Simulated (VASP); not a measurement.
# W (Im-3m) in VASP: single point with PBE

Aim: the single point of W with PBE.

All numbers are computed with VASP 6.6.1; they aren't measurements. Logs are shortened: lines on timing, memory, paths and dates and some standing lists are left out, and cuts for length are marked.

### Step 1. The cell of the first run

The structure is cubic, space group Im-3m (No. 229). Conventional cell: a = 3.184 Å, b = 3.184 Å, c = 3.184 Å, α = 90.00°, β = 90.00°, γ = 90.00°. W (site symmetry m-3m) has 14 W at 2.76 to 3.18 Å within 3.6 Å.

### Step 2. Single point, PBE

POSCAR

```
W
1.0
   -1.5917777009      1.5917777009      1.5917777009
    1.5917777009     -1.5917777009      1.5917777009
    1.5917777009      1.5917777009     -1.5917777009
W
1
Direct
    0.0000000000      0.0000000000      0.0000000000
```

INCAR.step1

```
PREC = Accurate
ENCUT = 400
EDIFF = 1E-6
ISMEAR = 0
SIGMA = 0.1
LREAL = False
LASPH = True
NELM = 120
ALGO = Normal
ISIF = 2
LWAVE = False
LCHARG = True
LMAXMIX = 4
GGA = PE
NBANDS = 13
GGA_COMPAT = False
NEDOS = 2001
LORBIT = 11
```

KPOINTS.step1

```
Automatic mesh
0
Gamma
  18 18 18
```

INCAR.step2

```
PREC = Accurate
ENCUT = 400
EDIFF = 1E-6
ISMEAR = -5
SIGMA = 0.1
LREAL = False
LASPH = True
NELM = 120
ALGO = Normal
ISIF = 2
LWAVE = False
LCHARG = False
LMAXMIX = 4
GGA = PE
LORBIT = 10
NBANDS = 13
NEDOS = 1001
ICHARG = 11
GGA_COMPAT = False
```

KPOINTS.step2

```
Automatic mesh
0
Gamma
  27 27 27
```

Potentials or basis: VASP PAW PBE potentials, release 64 (W_sv).

On the command line:

```sh
$ cat potpaw_PBE.64/W_sv/POTCAR > POTCAR
$ cp INCAR.step1 INCAR
$ cp KPOINTS.step1 KPOINTS
$ mpirun -np 1 vasp_std > vasp.out
$ cp INCAR.step2 INCAR
$ cp KPOINTS.step2 KPOINTS
$ mpirun -np 1 vasp_std > vasp.out
```

OUTCAR:

```text
PREC = Accurate
   ENCUT = 400
   EDIFF = 1E-6
   ISMEAR = -5
   LREAL = False
   LASPH = True
   NELM = 120
   ISIF = 2
   GGA = PE
   LORBIT = 10
   ICHARG = 11

 ion  position               nearest neighbor table
   1  0.000  0.000  0.000-

  LATTYP: Found a body centered cubic cell.
 ALAT       =     3.1835554018

  Lattice vectors:

 A1 = (  -1.5917777009,   1.5917777009,   1.5917777009)
 A2 = (   1.5917777009,  -1.5917777009,   1.5917777009)
 A3 = (   1.5917777009,   1.5917777009,  -1.5917777009)

Analysis of symmetry for initial positions (statically):
=====================================================================
 Subroutine PRICEL returns:
 Original cell was already a primitive cell.

 Routine SETGRP: Setting up the symmetry group for a
 body centered cubic supercell.

 Subroutine GETGRP returns: Found 48 space group operations
 (whereof 48 operations were pure point group operations)
 out of a pool of 48 trial point group operations.

The static configuration has the point symmetry O_h .

Analysis of symmetry for dynamics (positions and initial velocities):
=====================================================================
 Subroutine PRICEL returns:
 Original cell was already a primitive cell.

 Routine SETGRP: Setting up the symmetry group for a
 body centered cubic supercell.

 Subroutine GETGRP returns: Found 48 space group operations
 (whereof 48 operations were pure point group operations)
 out of a pool of 48 trial point group operations.

The dynamic configuration has the point symmetry O_h .

 Subroutine INISYM returns: Found 48 space group operations
 (whereof 48 operations are pure point group operations),
 and found     1 'primitive' translations

----------------------------------------------------------------------------------------

                                     Primitive cell

  volume of cell :      16.1327

  direct lattice vectors                    reciprocal lattice vectors
    -1.591777701  1.591777701  1.591777701     0.000000000  0.314114213  0.314114213
     1.591777701 -1.591777701  1.591777701     0.314114213  0.000000000  0.314114213
     1.591777701  1.591777701 -1.591777701     0.314114213  0.314114213  0.000000000

  length of vectors
     2.757039852  2.757039852  2.757039852     0.444224580  0.444224580  0.444224580

  position of ions in fractional coordinates (direct lattice)
     0.000000000  0.000000000  0.000000000

  ion indices of the primitive-cell ions
   primitive index   ion index
                 1           1

----------------------------------------------------------------------------------------

 KPOINTS: Automatic mesh

Automatic generation of k-mesh.
 Grid dimensions read from file:
 generate k-points for:   27   27   27

 Generating k-lattice:

  Cartesian coordinates                     Fractional coordinates (reciprocal lattice)
     0.000000000  0.011633860  0.011633860     0.037037037  0.000000000  0.000000000
     0.011633860  0.000000000  0.011633860     0.000000000  0.037037037  0.000000000
     0.011633860  0.011633860  0.000000000     0.000000000  0.000000000  0.037037037

  Length of vectors
     0.016452762  0.016452762  0.016452762

  Shift w.r.t. Gamma in fractional coordinates (k-lattice)
     0.000000000  0.000000000  0.000000000

 TETIRR: Found  23679 inequivalent tetrahedra from   118098

 Subroutine IBZKPT returns following result:
 ===========================================

 Found    560 irreducible k-points:

 Following reciprocal coordinates:
            Coordinates               Weight
  0.000000  0.000000  0.000000      1.000000
  0.037037  0.000000  0.000000     12.000000
  0.074074  0.000000  0.000000     12.000000
  0.111111  0.000000  0.000000     12.000000
  0.148148  0.000000  0.000000     12.000000
  0.185185  0.000000  0.000000     12.000000
[... 16 lines left out ...]
  0.333333  0.037037  0.000000     48.000000
  0.370370  0.037037  0.000000     48.000000
 [... further k-points ...]
   k-points           NKPTS =    560   k-points in BZ     NKDIM =    560   number of bands    NBANDS=     13
   number of dos      NEDOS =   1001   number of ions     NIONS =      1
   total plane-waves  NPLWV =   5832
   dimension x,y,z NGX =    18 NGY =   18 NGZ =   18
   dimension x,y,z NGXF=    36 NGYF=   36 NGZF=   36
   ions per type =               1
   NGX,Y,Z   is equivalent  to a cutoff of  10.85, 10.85, 10.85 a.u.
   NGXF,Y,Z  is equivalent  to a cutoff of  21.71, 21.71, 21.71 a.u.
 SYSTEM =  unknown system
   PREC   = accura    normal or accurate (medium, high low for compatibility)
   ISTART =      0    job   : 0-new  1-cont  2-samecut
   ICHARG =     11    charge: 1-file 2-atom 10-const
   ISPIN  =      1    spin polarized calculation?
   LNONCOLLINEAR =      F non collinear calculations
   LSORBIT =      F    spin-orbit coupling
   LASPH  =      T    aspherical Exc in radial PAW
   ENCUT  =  400.0 eV  29.40 Ry    5.42 a.u.   4.50  4.50  4.50*2*pi/ulx,y,z
   NELM   =    120;   NELMIN=  2; NELMDL=  0     # of ELM steps
   EDIFF  = 0.1E-05   stopping-criterion for ELM
   LREAL  =      F    real-space projection
   EDIFFG = 0.1E-04   stopping-criterion for IOM
   NSW    =      0    number of steps for IOM
   IBRION =     -1    ionic relax: 0-MD 1-quasi-New 2-CG
   NFREE  =      0    steps in history (QN), initial steepest desc. (CG)
   ISIF   =      2    stress and relaxation
   ISYM   =      2    0-nonsym 1-usesym 2-fastsym
   POTIM  = 0.5000    time-step for ionic-motion
   TEBEG  =    0.0;   TEEND  =   0.0 temperature during run
   PSTRESS=    0.0 pullay stress
   NELECT =      14.0000    total number of electrons
   NUPDOWN=      -1.0000    fix difference up-down
   EMIN   =  10.00;   EMAX   =-10.00  energy-range for DOS
   EFERMI =   0.00;   METHOD = LEGACY
   ISMEAR =    -5;   SIGMA  =   0.10  broadening in eV -4-tet -1-fermi 0-gaus
   EFERMI_NEDOS =   21; number of points for ismear=-14 and -15
   IALGO  =     38    algorithm
   IMIX   =      4    mixing-type and parameters
     AMIX     =   0.40;   BMIX     =  1.00
     AMIX_MAG =   1.60;   BMIX_MAG =  1.00
  volume/ion in A,a.u.               =      16.13       108.87
  Fermi-wavevector in a.u.,A,eV,Ry     =   1.561523  2.950851 33.175828  2.438355
  Thomas-Fermi vector in A             =   2.664576
   LORBIT       =     10    0 simple, 1 ext, 2 COOP (PROOUT), +10 PAW based schemes
   GGA     = PE    functional components
   LHFCALC =     F    Hartree Fock is set to
   AEXX    =    0.0000 exact exchange contribution
   IVDW    =     0    specifies the selected vdW correction
   LEPSILON=     F    determine dielectric tensor
   LRPA    =     F    only Hartree local field effects (RPA)
 non-spin polarized calculation
 Fermi weights with tetrahedron method with Bloechl corrections
  energy-cutoff  :      400.00
  volume of cell :       16.13
 maximum number of plane-waves:       321
 NGX is ok and might be reduce to    18

 number of electron      13.9999994 magnetization

 Free energy of the ion-electron system (eV)
  ---------------------------------------------------
  ext. energy  EPLUGINS =         0.00000000
  ---------------------------------------------------
  free energy    TOTEN  =       -12.95483114 eV

  energy without entropy =      -12.95483114  energy(sigma->0) =      -12.95483114

 E-fermi :  11.2220     XC(G=0): -13.5411

 val. band max:       11.2868644194   @ k =   0.4444   0.0741   0.0370
 cond. band min:      11.1698756369   @ k =  -0.1481   0.1852   0.1111
 fundamental gap:     -0.1169887825
 Fermi energy:        11.2220314593

 k-point     1 :       0.0000    0.0000    0.0000
  band No.  band energies     occupation
      1     -63.0115      2.00000
      2     -26.5983      2.00000
      3     -26.5983      2.00000
      4     -26.5983      2.00000
      5       1.6506      2.00000
      6       9.9935      2.00000
      7       9.9935      2.00000
      8       9.9935      2.00000
      9      13.4130      0.00000
     10      13.4130      0.00000
     11      25.6675      0.00000
     12      25.6675      0.00000
     13      25.6675      0.00000

 k-point     2 :       0.0370    0.0000    0.0000
  band No.  band energies     occupation
      1     -63.0098      2.00000
      2     -26.6160      2.00000
      3     -26.6038      2.00000
      4     -26.5984      2.00000
      5       1.7161      2.00000
      6       9.9534      2.00000
      7       9.9853      2.00000
      8      10.0563      2.00000
      9      13.3463      0.00000
     10      13.4133      0.00000
     11      25.7244      0.00000
     12      25.7791      0.00000
     13      25.8301      0.00000

 k-point     3 :       0.0741    0.0000    0.0000
  band No.  band energies     occupation
      1     -63.0050      2.00000
      2     -26.6679      2.00000
      3     -26.6201      2.00000
      4     -26.5986      2.00000
      5       1.9097      2.00000
      6       9.8373      2.00000
      7       9.9551      2.00000
      8      10.2438      2.00000
      9      13.1731      0.00000
     10      13.4154      0.00000
     11      25.8836      0.00000
     12      26.1091      0.00000
     13      26.2854      0.00000
[... 305 lines left out ...]
 k-point    23 :       0.3333    0.0370    0.0000
  band No.  band energies     occupation
      1     -62.9120      2.00000
      2     -27.5816      2.00000
      3     -26.9201      2.00000
      4     -26.6100      2.00000
      5       4.9913      2.00000
      6       8.0958      2.00000
      7       9.8649      2.00000
      8      13.1807      0.00000
      9      13.9584      0.00000
     10      15.0233      0.00000
     11      24.0467      0.00000
     12      24.6669      0.00000
     13      30.9894      0.00000

 k-point    24 :       0.3704    0.0370    0.0000
  band No.  band energies     occupation
      1     -62.9015      2.00000
      2     -27.6773      2.00000
      3     -26.9536      2.00000
      4     -26.6107      2.00000
      5       5.0774      2.00000
      6       7.9352      2.00000
      7      10.4006      2.00141
      8      13.3093      0.00000
      9      14.0812      0.00000
     10      15.8446      0.00000
     11      23.3743      0.00000
     12      23.7290      0.00000
     13      29.7387      0.00000

 [... further k-points ...]

------------------------ aborting loop because EDIFF is reached ----------------------------------------

  FORCE on cell =-STRESS in cart. coord.  units (eV):
  Direction    XX          YY          ZZ          XY          YZ          ZX
  --------------------------------------------------------------------------------------
  -------------------------------------------------------------------------------------
  Total        0.0075501      0.0075501      0.0075501      0.0000000      0.0000000     -0.0000000
  in kB        0.7498229      0.7498229      0.7498229      0.0000000      0.0000000     -0.0000000
  external PRESSURE =       0.7498229 kB  Pullay stress =       0.0000000 kB

 VOLUME and BASIS-vectors are now :
 -----------------------------------------------------------------------------
  energy-cutoff  :      400.00
  volume of cell :       16.13
      direct lattice vectors                 reciprocal lattice vectors
    -1.591777701  1.591777701  1.591777701     0.000000000  0.314114213  0.314114213
     1.591777701 -1.591777701  1.591777701     0.314114213  0.000000000  0.314114213
     1.591777701  1.591777701 -1.591777701     0.314114213  0.314114213  0.000000000

 POSITION                                       TOTAL-FORCE (eV/Angst)
 -----------------------------------------------------------------------------------
      0.00000      0.00000      0.00000         0.000000     -0.000000      0.000000
 -----------------------------------------------------------------------------------
    total drift:                                0.000000     -0.000000      0.000000

  FREE ENERGIE OF THE ION-ELECTRON SYSTEM (eV)
  ---------------------------------------------------
  free  energy   TOTEN  =       -12.9548311409 eV

  energy  without entropy=      -12.9548311409  energy(sigma->0) =      -12.95483114

 total charge

# of ion       s       p       d       tot
------------------------------------------
    1        2.397   6.335   3.322  12.054
```

Run time: 79 s. Hardware: 1 thread of Intel Xeon 8481C, shared host; peak memory 0.24 GiB.

Results:

- Valence electrons inside the program's atomic spheres: W 12.05

Levels at points of the mesh, in eV from the Fermi level:
| k point | band 4 | band 5 | band 6 | band 7 | band 8 | band 9 | band 10 | band 11 |
| --- | --- | --- | --- | --- | --- | --- | --- | --- |
| (0.00, 0.00, 0.00) | -37.82 | -9.57 | -1.23 | -1.23 | -1.23 | 2.19 | 2.19 | 14.45 |

Caveat: spin-orbit coupling is left out, which moves the levels of the heavy elements.
